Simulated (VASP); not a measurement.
Here is a VASP 6.6.1 calculation.

The input INCAR:

```
SYSTEM = K
ALGO = Normal ; EDIFF = 1E-6
ENCUT = 520 ; GGA = CA
ISIF = 2 ; ISMEAR = -1
LASPH = .TRUE. ; LCHARG = .FALSE.
LREAL = .FALSE. ; LWAVE = .FALSE.
NBANDS = 10 ; NELM = 60
PREC = Accurate ; SIGMA = 0.08
```

File KPOINTS:

```
k-points
0
G
  12 12 12
  0 0 0
```

File POSCAR:

```
K
1.0
    0.0000000000      3.1802824005      3.1802824005
    3.1802824005      0.0000000000      3.1802824005
    3.1802824005      3.1802824005      0.0000000000
K
1
Direct
    0.0000000000      0.0000000000      0.0000000000
```

Potentials or basis: VASP PAW LDA potentials, release 64 (K_sv).

Launch:

```console
$ cat potpaw_LDA.64/K_sv/POTCAR > POTCAR
$ mpirun -np 1 vasp_std > vasp.out
```

Question: Estimate the pressure.

Answer: 0.0 GPa.

Question: Estimate the band gap on the k mesh.

Answer: Zero (an odd number of electrons rules out a gap without spin polarisation).

The LDA single point behind this needed 28 s on one MPI rank of Intel Xeon Platinum 8275CL (Skylake/Cascade Lake). The host was shared with other jobs, which can slow a run.
